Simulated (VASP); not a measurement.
# Ti in VASP: single point with PBE

Aim: the single point of Ti with PBE.

Program: VASP 6.6.1. These are calculated values, not measurements. Logs are shortened: lines on timing, memory, paths and dates and some standing lists are left out, and cuts for length are marked.

## Step 1: The cell of the first run

The typed cell holds 1 atom: a = 2.907 Å, b = 2.907 Å, c = 2.907 Å, α = 120.00°, β = 120.00°, γ = 90.01°.

This isn't the form of Ti at room conditions, which is hcp.

## Step 2: Single point, PBE

INCAR reads:

```
ALGO = Fast ; EDIFF = 1E-6
ENCUT = 520 ; GGA = PE
ISIF = 2 ; ISMEAR = 0
LASPH = T ; LCHARG = F
LREAL = F ; LWAVE = F
NBANDS = 12 ; NELM = 60
PREC = Accurate ; SIGMA = 0.1
```

KPOINTS reads:

```
k-points
0
Gamma
  26 26 26
```

POSCAR reads:

```
Ti
1.0
   -1.4538352546      1.4538352546      2.0557741487
    1.4538352546     -1.4538352546      2.0557741487
    1.4538352546      1.4538352546     -2.0557741487
Ti
1
Direct
    0.0000000000      0.0000000000      0.0000000000
```

Potentials or basis: VASP PAW PBE potentials, release 64 (Ti_sv).

On the command line:

```sh
$ cat potpaw_PBE.64/Ti_sv/POTCAR > POTCAR
$ mpirun -np 1 vasp_std > vasp.out
```

OUTCAR:

```text
EDIFF = 1E-6
   ENCUT = 520
   GGA = PE
   ISIF = 2
   ISMEAR = 0
   LASPH = T
   LREAL = F
   NELM = 60
   PREC = Accurate

 ion  position               nearest neighbor table
   1  0.000  0.000  0.000-

  LATTYP: Found a body centered tetragonal cell.
 ALAT       =     2.9076705092
 C/A-ratio  =     1.4140351475

  Lattice vectors:

 A1 = (  -1.4538352546,   1.4538352546,   2.0557741487)
 A2 = (   1.4538352546,  -1.4538352546,   2.0557741487)
 A3 = (   1.4538352546,   1.4538352546,  -2.0557741487)

Analysis of symmetry for initial positions (statically):
=====================================================================
 Subroutine PRICEL returns:
 Original cell was already a primitive cell.

 Routine SETGRP: Setting up the symmetry group for a
 body centered tetragonal supercell.

 Subroutine GETGRP returns: Found 16 space group operations
 (whereof 16 operations were pure point group operations)
 out of a pool of 16 trial point group operations.

The static configuration has the point symmetry D_4h.

Analysis of symmetry for dynamics (positions and initial velocities):
=====================================================================
 Subroutine PRICEL returns:
 Original cell was already a primitive cell.

 Routine SETGRP: Setting up the symmetry group for a
 body centered tetragonal supercell.

 Subroutine GETGRP returns: Found 16 space group operations
 (whereof 16 operations were pure point group operations)
 out of a pool of 16 trial point group operations.

The dynamic configuration has the point symmetry D_4h.

 Subroutine INISYM returns: Found 16 space group operations
 (whereof 16 operations are pure point group operations),
 and found     1 'primitive' translations

----------------------------------------------------------------------------------------

                                     Primitive cell

  volume of cell :      17.3806

  direct lattice vectors                    reciprocal lattice vectors
    -1.453835255  1.453835255  2.055774149     0.000000000  0.343917922  0.243217379
     1.453835255 -1.453835255  2.055774149     0.343917922  0.000000000  0.243217379
     1.453835255  1.453835255 -2.055774149     0.343917922  0.343917922  0.000000000

  length of vectors
     2.907487102  2.907487102  2.907487102     0.421229428  0.421229428  0.486373390

  position of ions in fractional coordinates (direct lattice)
     0.000000000  0.000000000  0.000000000

  ion indices of the primitive-cell ions
   primitive index   ion index
                 1           1

----------------------------------------------------------------------------------------

 KPOINTS: k-points

Automatic generation of k-mesh.
 Grid dimensions read from file:
 generate k-points for:   26   26   26

 Generating k-lattice:

  Cartesian coordinates                     Fractional coordinates (reciprocal lattice)
     0.000000000  0.013227612  0.009354515     0.038461538  0.000000000 -0.000000000
     0.013227612  0.000000000  0.009354515     0.000000000  0.038461538 -0.000000000
     0.013227612  0.013227612  0.000000000     0.000000000  0.000000000  0.038461538

  Length of vectors
     0.016201132  0.016201132  0.018706669

  Shift w.r.t. Gamma in fractional coordinates (k-lattice)
     0.000000000  0.000000000  0.000000000

 Subroutine IBZKPT returns following result:
 ===========================================

 Found   1330 irreducible k-points:

 Following reciprocal coordinates:
            Coordinates               Weight
  0.000000  0.000000  0.000000      1.000000
  0.038462  0.000000 -0.000000      8.000000
  0.076923  0.000000 -0.000000      8.000000
  0.115385  0.000000 -0.000000      8.000000
  0.153846  0.000000  0.000000      8.000000
  0.192308  0.000000  0.000000      8.000000
[... 16 lines left out ...]
  0.346154  0.038462  0.000000     16.000000
  0.384615  0.038462 -0.000000     16.000000
 [... further k-points ...]
   k-points           NKPTS =   1330   k-points in BZ     NKDIM =   1330   number of bands    NBANDS=     12
   number of dos      NEDOS =    301   number of ions     NIONS =      1
   total plane-waves  NPLWV =  13824
   dimension x,y,z NGX =    24 NGY =   24 NGZ =   24
   dimension x,y,z NGXF=    48 NGYF=   48 NGZF=   48
   ions per type =               1
   NGX,Y,Z   is equivalent  to a cutoff of  13.72, 13.72, 13.72 a.u.
   NGXF,Y,Z  is equivalent  to a cutoff of  27.45, 27.45, 27.45 a.u.
 SYSTEM =  unknown system
   PREC   = accura    normal or accurate (medium, high low for compatibility)
   ISTART =      0    job   : 0-new  1-cont  2-samecut
   ICHARG =      2    charge: 1-file 2-atom 10-const
   ISPIN  =      1    spin polarized calculation?
   LNONCOLLINEAR =      F non collinear calculations
   LSORBIT =      F    spin-orbit coupling
   LASPH  =      T    aspherical Exc in radial PAW
   ENCUT  =  520.0 eV  38.22 Ry    6.18 a.u.   5.41  5.41  5.41*2*pi/ulx,y,z
   NELM   =     60;   NELMIN=  2; NELMDL= -5     # of ELM steps
   EDIFF  = 0.1E-05   stopping-criterion for ELM
   LREAL  =      F    real-space projection
[... 7 lines left out ...]
   TEBEG  =    0.0;   TEEND  =   0.0 temperature during run
   PSTRESS=    0.0 pullay stress
   NELECT =      12.0000    total number of electrons
   NUPDOWN=      -1.0000    fix difference up-down
   EMIN   =  10.00;   EMAX   =-10.00  energy-range for DOS
   EFERMI =   0.00;   METHOD = LEGACY
   ISMEAR =     0;   SIGMA  =   0.10  broadening in eV -4-tet -1-fermi 0-gaus
   EFERMI_NEDOS =   21; number of points for ismear=-14 and -15
   IALGO  =     68    algorithm
   IMIX   =      4    mixing-type and parameters
     AMIX     =   0.40;   BMIX     =  1.00
     AMIX_MAG =   1.60;   BMIX_MAG =  1.00
  volume/ion in A,a.u.               =      17.38       117.29
  Fermi-wavevector in a.u.,A,eV,Ry     =   1.446927  2.734296 28.485131  2.093598
  Thomas-Fermi vector in A             =   2.564940
   LORBIT       =      0    0 simple, 1 ext, 2 COOP (PROOUT), +10 PAW based schemes
   GGA     = PE    functional components
   LHFCALC =     F    Hartree Fock is set to
   AEXX    =    0.0000 exact exchange contribution
   IVDW    =     0    specifies the selected vdW correction
   LEPSILON=     F    determine dielectric tensor
   LRPA    =     F    only Hartree local field effects (RPA)
 non-spin polarized calculation
 RMM-DIIS sequential band-by-band and
 Gauss-broadening in eV      SIGMA  =   0.10
  energy-cutoff  :      520.00
  volume of cell :       17.38
 maximum number of plane-waves:       489
 NGX is ok and might be reduce to    24

 number of electron      12.0000002 magnetization

 Free energy of the ion-electron system (eV)
  ---------------------------------------------------
  ext. energy  EPLUGINS =         0.00000000
  ---------------------------------------------------
  free energy    TOTEN  =        -7.78215289 eV

  energy without entropy =       -7.77326730  energy(sigma->0) =       -7.77771010

 E-fermi :   8.2121     XC(G=0): -11.4955

 val. band max:        8.1999231377   @ k =  -0.3077  -0.4615   0.1538
 cond. band min:       8.2163071645   @ k =  -0.2692   0.0769   0.0385
 fundamental gap:      0.0163840268
 Fermi energy:         8.2121097482

 k-point     1 :       0.0000    0.0000    0.0000
  band No.  band energies     occupation
      1     -48.4996      2.00000
      2     -24.3598      2.00000
      3     -24.3598      2.00000
      4     -24.3598      2.00000
      5       2.1183      2.00000
      6       9.0863      0.00000
      7       9.0863      0.00000
      8       9.0873      0.00000
      9      10.7152      0.00000
     10      10.7164      0.00000
     11      23.4550      0.00000
     12      27.9279      0.00000

 k-point     2 :       0.0385    0.0000   -0.0000
  band No.  band energies     occupation
      1     -48.4979      2.00000
      2     -24.3699      2.00000
      3     -24.3611      2.00000
      4     -24.3610      2.00000
      5       2.1664      2.00000
      6       9.0565      0.00000
      7       9.1040      0.00000
      8       9.1047      0.00000
      9      10.7035      0.00000
     10      10.7046      0.00000
     11      23.4961      0.00000
     12      27.4857      0.00000

 k-point     3 :       0.0769    0.0000   -0.0000
  band No.  band energies     occupation
      1     -48.4928      2.00000
      2     -24.3993      2.00000
      3     -24.3648      2.00000
      4     -24.3648      2.00000
      5       2.3091      2.00000
      6       8.9702      0.00000
      7       9.1540      0.00000
      8       9.1547      0.00000
      9      10.6723      0.00000
     10      10.6734      0.00000
     11      23.5986      0.00000
     12      26.5397      0.00000
[... 286 lines left out ...]
 k-point    23 :       0.3462    0.0385    0.0000
  band No.  band energies     occupation
      1     -48.3998      2.00000
      2     -24.9048      2.00000
      3     -24.4418      2.00000
      4     -24.4259      2.00000
      5       5.1384      2.00000
      6       8.2378      0.71643
      7       9.1107      0.00000
      8       9.1582      0.00000
      9      11.2261      0.00000
     10      11.5114      0.00000
     11      18.3048      0.00000
     12      23.3180      0.00000

 k-point    24 :       0.3846    0.0385   -0.0000
  band No.  band energies     occupation
      1     -48.3896      2.00000
      2     -24.9583      2.00000
      3     -24.4479      2.00000
      4     -24.4343      2.00000
      5       5.4090      2.00000
      6       8.3935      0.01030
      7       9.0432      0.00000
      8       9.0861      0.00000
      9      11.4394      0.00000
     10      11.6865      0.00000
     11      17.4747      0.00000
     12      23.0543      0.00000

 [... further k-points ...]

------------------------ aborting loop because EDIFF is reached ----------------------------------------

  FORCE on cell =-STRESS in cart. coord.  units (eV):
  Direction    XX          YY          ZZ          XY          YZ          ZX
  --------------------------------------------------------------------------------------
  -------------------------------------------------------------------------------------
  Total       -0.0361659     -0.0361659     -0.0356614      0.0000000     -0.0000000      0.0000000
  in kB       -3.3338389     -3.3338389     -3.2873315      0.0000000     -0.0000000      0.0000000
  external PRESSURE =      -3.3183364 kB  Pullay stress =       0.0000000 kB

 VOLUME and BASIS-vectors are now :
 -----------------------------------------------------------------------------
  energy-cutoff  :      520.00
  volume of cell :       17.38
      direct lattice vectors                 reciprocal lattice vectors
    -1.453835255  1.453835255  2.055774149     0.000000000  0.343917922  0.243217379
     1.453835255 -1.453835255  2.055774149     0.343917922  0.000000000  0.243217379
     1.453835255  1.453835255 -2.055774149     0.343917922  0.343917922  0.000000000

 POSITION                                       TOTAL-FORCE (eV/Angst)
 -----------------------------------------------------------------------------------
      0.00000      0.00000      0.00000         0.000000      0.000000     -0.000000
 -----------------------------------------------------------------------------------
    total drift:                               -0.000000      0.000000      0.000000

  FREE ENERGIE OF THE ION-ELECTRON SYSTEM (eV)
  ---------------------------------------------------
  free  energy   TOTEN  =        -7.7821528872 eV

  energy  without entropy=       -7.7732673045  energy(sigma->0) =       -7.77771010
```

Run time: 2.4 min. Hardware: 1 thread of Intel Xeon 6975P-C (Granite Rapids), shared host; peak memory 0.37 GiB.

Results:

```
Free energy            : -7.7822 eV
Pressure               : -0.3 GPa
Band gap on the k mesh : zero (bands 6 and 7 overlap by 1.37 eV)
```

Levels at points of the mesh, in eV from the Fermi level:
```
           k point  band 4  band 5  band 6  band 7  band 8  band 9
(0.00, 0.00, 0.00)  -32.57   -6.09    0.87    0.87    0.88    2.50
(0.50, 0.00, 0.00)  -32.66   -2.58    0.63    0.76    0.76    3.57
(0.50, 0.50, 0.00)  -32.81   -2.57   -1.70    2.84    3.56    3.84
(0.50, 0.50, 0.50)  -32.81   -2.57   -1.70    2.84    3.56    3.84
```
